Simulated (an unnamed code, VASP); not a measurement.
# One calculation of Si, two programs

The input INCAR:

```
SYSTEM = Si
PREC = Accurate
ENCUT = 520
EDIFF = 1E-7
ISMEAR = 0
SIGMA = 0.15
LREAL = .FALSE.
LASPH = .TRUE.
NELM = 100
ALGO = Normal
ISIF = 2
LWAVE = .FALSE.
LCHARG = .TRUE.
GGA = CA
LELF = .TRUE.
LVHAR = .TRUE.
NBANDS = 26
```

Contents of KPOINTS:

```
Automatic mesh
0
G
  10 10 8
  0 0 0
```

POSCAR

```
Si
1.0
    4.5521371120     -2.4347064072      0.0000000000
    4.5521371120      2.4347064072      0.0000000000
    0.0000000000      0.0000000000      5.8604131989
Si
8
Direct
    0.5000000000      0.5000000000      0.7705063097
    0.5000000000      0.5000000000      0.2294936903
    1.0000000000      0.0000000000      0.2705063097
    0.0000000000      1.0000000000      0.7294936903
    0.7262158285      0.7262158285      0.5000000000
    0.2262158285      0.2262158285      0.0000000000
    0.2737841715      0.2737841715      0.5000000000
    0.7737841715      0.7737841715      0.0000000000
```

Input for the unnamed code:

```yaml
crystal:
  lattice:
    - [4.552137112, -2.4347064072, 0.0]
    - [4.552137112, 2.4347064072, 0.0]
    - [0.0, 0.0, 5.8604131989]
  atoms:
    - { symbol: Si, position: [0.5, 0.5, 0.7705063097] }
    - { symbol: Si, position: [0.5, 0.5, 0.2294936903] }
    - { symbol: Si, position: [1.0, 0.0, 0.2705063097] }
    - { symbol: Si, position: [0.0, 1.0, 0.7294936903] }
    - { symbol: Si, position: [0.7262158285, 0.7262158285, 0.5] }
    - { symbol: Si, position: [0.2262158285, 0.2262158285, 0.0] }
    - { symbol: Si, position: [0.2737841715, 0.2737841715, 0.5] }
    - { symbol: Si, position: [0.7737841715, 0.7737841715, 0.0] }
basis:
  ecutwfc: 420
kpoints:
  mp_grid: { grid: [10, 10, 8] }
hamiltonian:
  xc: lda
scf:
  occupations: { method: gaussian, width: 0.15 }
output:
  forces: true
  stress: true
  eigenvalues: true
```

Change from the starting cell: strain +0.1000 x Voigt [0, 0, 1, 0, 0, 0], atoms carried along.

Alike in both runs: task single point; functional LDA; k mesh 10 × 10 × 8; occupations gaussian, width 0.15 eV; no spin polarisation.

|  | VASP | unnamed code |
| --- | --- | --- |
| version | VASP 6.6.1 | unnamed code |
| potentials or method | VASP PAW LDA potentials, release 64 (Si) | scalar-relativistic, plane waves, PAW |
| plane-wave cutoff (eV) | 520 | 420 |
| valence electrons in the cell | 32 | 32 |

The unnamed code gave:

| Quantity | Value |
| --- | --- |
| gap on the k mesh at the Fermi level (eV) | none |
| pressure (GPa) | -8.2 |
| traceless stress, the component that is largest in VASP (GPa) | -4.50 |
| rms of the force components (eV/Å) | 0.065 |

**Question.** Estimate VASP's values.

**Answer.** gap on the k mesh at the Fermi level (eV): none; pressure (GPa): -8.1; traceless stress, the component that is largest in VASP (GPa): -4.52; rms of the force components (eV/Å): 0.065.

LDA's correlation is that of Perdew and Zunger in VASP and of Perdew and Wang (1992) in the unnamed code. Atom by atom the forces differ by 0.001 eV/Å (rms over components). A gap of «none» marks a metal or a gap that the smearing closes.

Run times:

- unnamed code: 29 s of wall time on 2 threads of an Intel Xeon at 2.5 GHz (Skylake/Cascade Lake), started by `dft run input.yaml --threads 2 --pin off --max-ram 5120MiB --backend cpu --events-out ev --progress --plain --runs-dir out`.

Each time is that of a single run on a host shared with other jobs, which can slow it. A time includes anything else that the run computed. The unnamed code was a development build.
